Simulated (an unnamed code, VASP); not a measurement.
# One calculation of Fe, two programs

```
Fe
1.0
     2.41459    0.00000    0.00000
    -0.80486    2.27650    0.00000
     0.00000    0.00000   20.88600
Fe
5
Direct
  0.00000 0.00000 0.31212
  0.50000 0.50000 0.40581
  0.00000 0.00000 0.50000
  0.50000 0.50000 0.59419
  0.00000 0.00000 0.68788
```

Alike in both runs: functional PBEsol; k mesh 18 × 18 × 1; occupations fermi-dirac, width 0.1 eV; collinear spin.

The unnamed code relaxed the structure, and its values are those at the end. VASP's run is a single point on that final structure, the one shown.

```csv
,VASP,unnamed code
version,VASP 6.6.1,unnamed code
potentials or method,"VASP PAW PBE potentials, release 64 (Fe)","PAW with the unnamed code's default frozen-core files, scalar-relativistic"
plane-wave cutoff (eV),520,420
valence electrons in the cell,40,80
```

VASP gave:

- net moment per atom (μB): 2.26
- size of the moment on the site where the two differ most (μB): 2.13

**Question.** Estimate the unnamed code's values.

**Answer.** net moment per atom (μB): 2.25; size of the moment on the site where the two differ most (μB): 2.16.

VASP's potentials were made for PBE, not for PBEsol. Site moments also hang on the region over which each program counts them. The functional is the same, so the differences come from potentials, cutoffs and numerics. VASP's potentials hold 40 valence electrons a cell and the unnamed code's 80, so a difference there can come from the potentials and not from the codes. The unnamed code's warnings: stress scf threshold loose, vacuum density over bound.

Time and hardware:

- unnamed code: 270 s of wall time on 2 threads of an Arm Neoverse V2, started by `dft run input.yaml --threads 2 --pin off --max-ram 4096MiB --backend cpu --events-out ev --progress --plain --runs-dir out`.

Each run was timed once on a host shared with other jobs, which can slow it. The unnamed code's time covers its whole relaxation, of 4 steps. The unnamed code was a development build. These times show the scale of the cost.
